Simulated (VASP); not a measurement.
# LiTmH4 (P-6m2) in VASP: further runs, part 2 of 2

VASP 6.6.1. Earlier steps stand in the parts before.

## 4. Relaxation of cell and atoms, PBE

This run uses another cell than the first one, of 11.33 Å³/atom.

The input, INCAR:

```
SYSTEM = LiTmH4
PREC = Accurate
ENCUT = 750
EDIFF = 1E-7
ISMEAR = 0
SIGMA = 0.15
LREAL = .False.
LASPH = .True.
NELM = 200
ALGO = Normal
ISIF = 3
LWAVE = .False.
LCHARG = .False.
GGA = PE
IBRION = 2
NSW = 36
EDIFFG = -0.08
GGA_COMPAT = .False.
NELMIN = 4
LMAXMIX = 6
```

The input, KPOINTS:

```
Automatic mesh
0
Gamma
  3 3 4
  0 0 0
```

The input, POSCAR:

```
LiTmH4
1.0
    4.7487382000      0.0000000000      0.0000000000
   -2.3743691000      4.1125279200      0.0000000000
    0.0000000000      0.0000000000      3.4824446200
Li Tm H
1 1 4
Direct
    0.6666666700      0.3333333300      0.0000000000
    0.0000000000      0.0000000000      0.0000000000
    0.3333333300      0.6666666700      0.0000000000
    0.6590956300      0.8295478100      0.5000000000
    0.1704521900      0.8295478100      0.5000000000
    0.1704521900      0.3409043700      0.5000000000
```

Potentials or basis: VASP PAW PBE potentials, release 64 (Li_sv, Tm_3, H), 4f in core.

Run with:

```console
cat potpaw_PBE.64/Li_sv/POTCAR potpaw_PBE.64/Tm_3/POTCAR potpaw_PBE.64/H/POTCAR > POTCAR
mpirun -np 1 vasp_std > vasp.out
```

OUTCAR:

```text
SYSTEM = LiTmH4
   PREC = Accurate
   ENCUT = 750
   EDIFF = 1E-7
   ISMEAR = 0
   LREAL = .False.
   LASPH = .True.
   NELM = 200
   ISIF = 3
   GGA = PE
   IBRION = 2
   NSW = 36
   EDIFFG = -0.08
   NELMIN = 4

 ion  position               nearest neighbor table
   1  0.667  0.333  0.000-   2 2.74   2 2.74   2 2.74
   2  0.000  0.000  0.000-   4 2.24   4 2.24   6 2.24   6 2.24   5 2.24   5 2.24   1 2.74   1 2.74
                             1 2.74
   3  0.333  0.667  0.000-
   4  0.659  0.830  0.500-   2 2.24   2 2.24
   5  0.170  0.830  0.500-   2 2.24   2 2.24
   6  0.170  0.341  0.500-   2 2.24   2 2.24

  LATTYP: Found a hexagonal cell.
 ALAT       =     4.7487382000
 C/A-ratio  =     0.7333410420

  Lattice vectors:

 A1 = (   4.7487382000,   0.0000000000,   0.0000000000)
 A2 = (  -2.3743691000,   4.1125279200,   0.0000000000)
 A3 = (   0.0000000000,   0.0000000000,   3.4824446200)

Analysis of symmetry for initial positions (statically):
=====================================================================
 Subroutine PRICEL returns:
 Original cell was already a primitive cell.

 Routine SETGRP: Setting up the symmetry group for a
 hexagonal supercell.

 Subroutine GETGRP returns: Found 12 space group operations
 (whereof 12 operations were pure point group operations)
 out of a pool of 24 trial point group operations.

The static configuration has the point symmetry D_3h.

Analysis of symmetry for dynamics (positions and initial velocities):
=====================================================================
 Subroutine PRICEL returns:
 Original cell was already a primitive cell.

 Routine SETGRP: Setting up the symmetry group for a
 hexagonal supercell.

 Subroutine GETGRP returns: Found 12 space group operations
 (whereof 12 operations were pure point group operations)
 out of a pool of 24 trial point group operations.

The dynamic configuration has the point symmetry D_3h.

 Subroutine INISYM returns: Found 12 space group operations
 (whereof 12 operations are pure point group operations),
 and found     1 'primitive' translations

----------------------------------------------------------------------------------------

                                     Primitive cell

  volume of cell :      68.0098

  direct lattice vectors                    reciprocal lattice vectors
     4.748738200  0.000000000  0.000000000     0.210582255  0.121579722  0.000000000
    -2.374369100  4.112527920  0.000000000     0.000000000  0.243159443  0.000000000
     0.000000000  0.000000000  3.482444620     0.000000000  0.000000000  0.287154602

  length of vectors
     4.748738200  4.748738202  3.482444620     0.243159444  0.243159443  0.287154602

  position of ions in fractional coordinates (direct lattice)
     0.666666670  0.333333330  0.000000000
     0.000000000  0.000000000  0.000000000
     0.333333330  0.666666670  0.000000000
     0.659095630  0.829547810  0.500000000
     0.170452190  0.829547810  0.500000000
     0.170452190  0.340904370  0.500000000

  ion indices of the primitive-cell ions
   primitive index   ion index
                 1           1
                 2           2
                 3           3
                 4           4
                 5           5
                 6           6

----------------------------------------------------------------------------------------

 KPOINTS: Automatic mesh

Automatic generation of k-mesh.
 Grid dimensions read from file:
 generate k-points for:    3    3    4

 Generating k-lattice:

  Cartesian coordinates                     Fractional coordinates (reciprocal lattice)
     0.070194085  0.040526574  0.000000000     0.333333333  0.000000000  0.000000000
     0.000000000  0.081053148  0.000000000     0.000000000  0.333333333  0.000000000
     0.000000000  0.000000000  0.071788651     0.000000000  0.000000000  0.250000000

  Length of vectors
     0.081053148  0.081053148  0.071788651

  Shift w.r.t. Gamma in fractional coordinates (k-lattice)
     0.000000000  0.000000000  0.000000000

 Subroutine IBZKPT returns following result:
 ===========================================

 Found      9 irreducible k-points:

 Following reciprocal coordinates:
            Coordinates               Weight
  0.000000  0.000000  0.000000      1.000000
  0.333333  0.000000  0.000000      6.000000
  0.333333  0.333333  0.000000      2.000000
  0.000000  0.000000  0.250000      2.000000
  0.333333  0.000000  0.250000     12.000000
  0.333333  0.333333  0.250000      4.000000
  0.000000  0.000000  0.500000      1.000000
  0.333333  0.000000  0.500000      6.000000
  0.333333  0.333333  0.500000      2.000000
   k-points           NKPTS =      9   k-points in BZ     NKDIM =      9   number of bands    NBANDS=     12
   number of dos      NEDOS =    301   number of ions     NIONS =      6
   total plane-waves  NPLWV =  56448
   dimension x,y,z NGX =    42 NGY =   42 NGZ =   32
   dimension x,y,z NGXF=    84 NGYF=   84 NGZF=   64
   ions per type =               1   1   4
   NGX,Y,Z   is equivalent  to a cutoff of  14.70, 14.70, 15.28 a.u.
   NGXF,Y,Z  is equivalent  to a cutoff of  29.41, 29.41, 30.55 a.u.
 SYSTEM =  LiTmH4
   PREC   = accura    normal or accurate (medium, high low for compatibility)
   ISTART =      0    job   : 0-new  1-cont  2-samecut
   ICHARG =      2    charge: 1-file 2-atom 10-const
   ISPIN  =      1    spin polarized calculation?
   LNONCOLLINEAR =      F non collinear calculations
   LSORBIT =      F    spin-orbit coupling
   LASPH  =      T    aspherical Exc in radial PAW
   ENCUT  =  750.0 eV  55.12 Ry    7.42 a.u.  10.60 10.60  7.78*2*pi/ulx,y,z
   NELM   =    200;   NELMIN=  4; NELMDL= -5     # of ELM steps
   EDIFF  = 0.1E-06   stopping-criterion for ELM
   LREAL  =      F    real-space projection
   EDIFFG = -.8E-01   stopping-criterion for IOM
   NSW    =     36    number of steps for IOM
   IBRION =      2    ionic relax: 0-MD 1-quasi-New 2-CG
   NFREE  =      1    steps in history (QN), initial steepest desc. (CG)
   ISIF   =      3    stress and relaxation
   ISYM   =      2    0-nonsym 1-usesym 2-fastsym
   POTIM  = 0.5000    time-step for ionic-motion
   TEBEG  =    0.0;   TEEND  =   0.0 temperature during run
   PSTRESS=    0.0 pullay stress
   NELECT =      16.0000    total number of electrons
   NUPDOWN=      -1.0000    fix difference up-down
   EMIN   =  10.00;   EMAX   =-10.00  energy-range for DOS
   EFERMI =   0.00;   METHOD = LEGACY
   ISMEAR =     0;   SIGMA  =   0.15  broadening in eV -4-tet -1-fermi 0-gaus
   EFERMI_NEDOS =   21; number of points for ismear=-14 and -15
   IALGO  =     38    algorithm
   IMIX   =      4    mixing-type and parameters
     AMIX     =   0.40;   BMIX     =  1.00
     AMIX_MAG =   1.60;   BMIX_MAG =  1.00
  volume/ion in A,a.u.               =      11.33        76.49
  Fermi-wavevector in a.u.,A,eV,Ry     =   1.010627  1.909809 13.896551  1.021368
  Thomas-Fermi vector in A             =   2.143628
   LORBIT       =      0    0 simple, 1 ext, 2 COOP (PROOUT), +10 PAW based schemes
   GGA     = PE    functional components
   LHFCALC =     F    Hartree Fock is set to
   AEXX    =    0.0000 exact exchange contribution
   IVDW    =     0    specifies the selected vdW correction
   LEPSILON=     F    determine dielectric tensor
   LRPA    =     F    only Hartree local field effects (RPA)
 conjugate gradient relaxation of ions
 non-spin polarized calculation
 Gauss-broadening in eV      SIGMA  =   0.15
  energy-cutoff  :      750.00
  volume of cell :       68.01
 maximum number of plane-waves:      3184
 NGX is ok and might be reduce to    42
   NGX = 21   NGY = 21   NGZ = 15

--------------------------------------- Ionic step        1  -------------------------------------------

 number of electron      16.0000001 magnetization

 Free energy of the ion-electron system (eV)
  ---------------------------------------------------
  ext. energy  EPLUGINS =         0.00000000
  ---------------------------------------------------
  free energy    TOTEN  =       -17.94679230 eV

  energy without entropy =      -17.92764198  energy(sigma->0) =      -17.93721714

------------------------ aborting loop because EDIFF is reached ----------------------------------------

  FORCE on cell =-STRESS in cart. coord.  units (eV):
  Direction    XX          YY          ZZ          XY          YZ          ZX
  --------------------------------------------------------------------------------------
  -------------------------------------------------------------------------------------
  Total       -0.0227701     -0.0227701     -5.7097062      0.0000000      0.0000000      0.0000000
  in kB       -0.5364184     -0.5364184   -134.5095242      0.0000000      0.0000000      0.0000000
  external PRESSURE =     -45.1941203 kB  Pullay stress =       0.0000000 kB
[... 185 lines left out ...]
  energy  without entropy=      -18.2065588071  energy(sigma->0) =      -18.20898187

--------------------------------------- Ionic step        6  -------------------------------------------

 number of electron      16.0000003 magnetization

 Free energy of the ion-electron system (eV)
  ---------------------------------------------------
  ext. energy  EPLUGINS =         0.00000000
  ---------------------------------------------------
  free energy    TOTEN  =       -18.22117548 eV

  energy without entropy =      -18.21898416  energy(sigma->0) =      -18.22007982

 E-fermi :   1.4845     XC(G=0):  -8.7993

 val. band max:        1.2944281703   @ k =   0.3333   0.3333   0.0000
 cond. band min:       1.7537138525   @ k =   0.3333   0.0000   0.2500
 fundamental gap:      0.4592856822
 Fermi energy:         1.4844605630

 k-point     1 :       0.0000    0.0000    0.0000
  band No.  band energies     occupation
      1     -47.0932      2.00000
      2     -23.9113      2.00000
      3     -23.9113      2.00000
      4     -23.1175      2.00000
      5      -6.1250      2.00000
      6      -0.5208      2.00000
      7      -0.5208      2.00000
      8      -0.2317      2.00000
      9       2.2140      0.00000
     10       2.2140      0.00000
     11       3.1584      0.00000
     12       6.2806      0.00000
[... 151 lines left out ...]
  FREE ENERGIE OF THE ION-ELECTRON SYSTEM (eV)
  ---------------------------------------------------
  free  energy   TOTEN  =       -18.2211754807 eV

  energy  without entropy=      -18.2189841585  energy(sigma->0) =      -18.22007982

 reached required accuracy - stopping structural energy minimisation
```

Wall time 40 s (1 thread of Intel Xeon 6975P-C (Granite Rapids), shared host); peak memory 0.25 GiB.

What came out:

```yaml
Free_energy: -18.2212 eV
Relaxed_volume: 11.02 Å³/atom
Relaxed_cell: a = 4.875 Å, b = 4.875 Å, c = 3.212 Å, α = 90.00°, β = 90.00°, γ = 120.00°
Space_group_after_relaxing_to_0.1_Å: P-6m2 (No. 187)
Energy_gained_by_relaxing: 45.7 meV/atom
Ionic_steps: 6
Pressure_after_relaxing: 0.0 GPa
Largest_force_after_relaxing: 0.065 eV/Å
Band_gap_on_the_k_mesh: 0.46 eV (least direct gap 0.97 eV)
```

Forces on the atoms (eV/Å):
```
Li   0.000  0.000  0.000
Tm   0.000  0.000  0.000
H    0.000  0.000  0.000
H    0.057  0.033  0.000
H   -0.057  0.033  0.000
H    0.000 -0.065  0.000
```

Stress tensor (GPa, compression positive):
```
-0.15  0.00  0.00
 0.00 -0.15  0.00
 0.00  0.00  0.44
```

Step by step:
| step | energy change (eV) | largest force (eV/Å) | pressure (GPa) | volume (Å³) |
| --- | --- | --- | --- | --- |
| 1 | 0.0000 | 0.4958 | -4.52 | 68.01 |
| 2 | -0.2175 | 0.2281 | -1.21 | 64.86 |
| 3 | -0.2554 | 0.0485 | 0.98 | 63.24 |
| 4 | -0.2559 | 0.0213 | 1.31 | 63.02 |
| 5 | -0.2646 | 0.0319 | 0.97 | 63.79 |
| 6 | -0.2744 | 0.0655 | 0.05 | 66.10 |

Final structure:
```
CELL_PARAMETERS angstrom
4.87464 0.00000 0.00000
-2.43732 4.22156 0.00000
0.00000 0.00000 3.21227
ATOMIC_POSITIONS crystal
Li 0.66667 0.33333 0.00000
Tm 0.00000 0.00000 0.00000
H 0.33333 0.66667 0.00000
H 0.67032 0.83516 0.50000
H 0.16484 0.83516 0.50000
H 0.16484 0.32968 0.50000
```

Caveat: the k points lie up to 0.50 Å⁻¹ apart in the final cell; spin-orbit coupling is left out, which moves the levels of the heavy elements; the 4f electrons are frozen in the core, so they carry no moment and show no levels; the relaxation stopped at a loose force limit of 0.08 eV/Å, so its end isn't a converged minimum. Spin polarisation is off, so any magnetic state and its effect on volume and gap are missing.

## 5. Overview

```csv
cell,k mesh,gap on the mesh (eV),pressure (GPa),relaxed volume (Å³/atom),largest force (eV/Å)
"relaxed from a = 4.657, b = 4.657, c = 3.607 Å, angles 90.0, 90.0, 120.0°, 6 atoms, atomic positions A",3 × 3 × 3,1.27,-0.1,7.86,-
"relaxed from a = 4.684, b = 4.684, c = 3.633 Å, angles 90.0, 90.0, 120.0°, 6 atoms, atomic positions B",3 × 3 × 3,0.89,0.0,10.91,0.03
"relaxed from a = 4.749, b = 4.749, c = 3.482 Å, angles 90.0, 90.0, 120.0°, 6 atoms, atomic positions C",3 × 3 × 4,0.46,0.0,11.02,0.07
```

Alike in all rows: task relaxation of cell and atoms; level PBE; potentials or basis VASP PAW PBE potentials, release 64 (Li_sv, Tm_3, H), 4f in core; no spin polarisation; cutoff (eV) 750; smearing gaussian 0.15 eV.

Caveats: all runs use coarse meshes; spin-orbit coupling is left out, which moves the levels of the heavy elements; the 4f electrons are frozen in the core, so they carry no moment and show no levels; the volume moved by over 15 % at a fixed basis, so the end points are rough (at least some runs); the relaxation stopped at a loose force limit of 0.08 eV/Å, so its end isn't a converged minimum (at least some runs).

Absolute energies hang on the potentials; compare differences alone.
